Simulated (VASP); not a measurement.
Input of a VASP 6.6.1 run:

Contents of INCAR:

```
ALGO = Normal
EDIFF = 1E-6
ENCUT = 520
GGA = PS
ISIF = 2
ISMEAR = 0
LASPH = True
LCHARG = False
LREAL = False
LWAVE = False
NBANDS = 10
NELM = 60
PREC = Accurate
SIGMA = 0.15
```

KPOINTS

```
k-points
0
Gamma
  20 20 20
```

File POSCAR:

```
Re
1.0
    0.0000000000      2.0342500000      2.0046250000
    2.0342500000      0.0000000000      2.0046250000
    2.0342500000      2.0342500000      0.0000000000
Re
1
Direct
    0.0000000000      0.0000000000      0.0000000000
```

Potentials or basis: VASP PAW PBE potentials, release 64 (Re).

Run with:

```console
$ cat potpaw_PBE.64/Re/POTCAR > POTCAR
$ mpirun -np 1 vasp_std > vasp.out
```

(1) Predict the pressure.

(2) Predict the band gap on the k mesh.

Results:

(1) -38.0 GPa.

(2) zero (an odd number of electrons rules out a gap without spin polarisation).

Caveat: the cell differs from its parent crystal (strain +0.030 along x and y, +0.015 along z); the cell stands under tension; the PAW data sets were made with another functional, which shifts forces and pressure a little; spin-orbit coupling is left out, which moves the levels of the heavy elements.

Cost: a run of the PBEsol single point behind this took 65 s of wall time on one MPI rank of AMD EPYC 9R45 (Zen 5). The host was shared with other jobs.
